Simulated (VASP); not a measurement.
Input of a VASP 6.6.1 run:

File INCAR:

```
SYSTEM = K3AlO2
PREC     = Accurate       ! precision mode
ENCUT    = 600            ! plane-wave cutoff, eV
EDIFF    = 1E-6           ! SCF threshold, eV
ISMEAR   = 0              ! smearing method
SIGMA    = 0.1            ! smearing width, eV
LREAL    = .FALSE.        ! projectors in reciprocal space
LASPH    = .TRUE.         ! aspherical terms in the spheres
NELM     = 60             ! most SCF steps
ALGO     = Normal         ! electronic algorithm
ISIF     = 3              ! what is computed and relaxed
LWAVE    = .FALSE.        ! write WAVECAR
LCHARG   = .FALSE.        ! write CHGCAR
GGA      = PE             ! functional
IBRION   = 2              ! ionic algorithm
NSW      = 100            ! ionic steps
EDIFFG   = -0.01          ! ionic threshold
```

Contents of KPOINTS:

```
Automatic mesh
0
G
  6 6 6
  0 0 0
```

File POSCAR:

```
K3AlO2
1.0
    4.1751520573      2.4105251642      2.9534903925
   -4.1751520573      2.4105251642      2.9534903925
    0.0000000000     -4.8210503284      2.9534903925
K Al O
3 1 2
Direct
    0.0000000000      0.0000000000      0.5000000000
    0.5000000000      0.0000000000      0.0000000000
    0.0000000000      0.5000000000      0.0000000000
    0.5000000000      0.5000000000      0.5000000000
    0.3068753793      0.3068753793      0.3068753793
    0.6931246207      0.6931246207      0.6931246207
```

Potentials or basis: VASP PAW PBE potentials, release 64 (K_sv, Al, O).

Command:

```sh
$ cat potpaw_PBE.64/K_sv/POTCAR potpaw_PBE.64/Al/POTCAR potpaw_PBE.64/O/POTCAR > POTCAR
$ mpirun -np 1 vasp_std > vasp.out
```

**Question.** Estimate the relaxed volume.

**Answer.** 29.74 Å³/atom.

**Question.** Predict the space group after relaxing (to 0.1 Å).

**Answer.** R-3m (No. 166).

**Question.** Estimate the relaxed cell.

**Answer.** a = 5.655 Å, b = 5.655 Å, c = 5.655 Å, α = 95.18°, β = 95.18°, γ = 95.18°.

Final structure:
```cif
data_structure
_symmetry_space_group_name_H-M 'P 1'
_symmetry_Int_Tables_number 1
_cell_length_a 5.6549
_cell_length_b 5.6549
_cell_length_c 5.6549
_cell_angle_alpha 95.183
_cell_angle_beta 95.183
_cell_angle_gamma 95.183
_cell_volume 178.47
loop_
_atom_site_label
_atom_site_type_symbol
_atom_site_fract_x
_atom_site_fract_y
_atom_site_fract_z
_atom_site_occupancy
K1 K 0.00000 0.00000 0.50000 1
K2 K 0.50000 0.00000 0.00000 1
K3 K 0.00000 0.50000 0.00000 1
Al1 Al 0.50000 0.50000 0.50000 1
O1 O 0.30677 0.30677 0.30677 1
O2 O 0.69323 0.69323 0.69323 1
```

Timing: the PBE cell relaxation behind this (6 atoms in its input) took 4.6 min on one MPI rank of Intel Xeon Platinum 8488C (Sapphire Rapids). The host was shared with other jobs, which can slow a run.
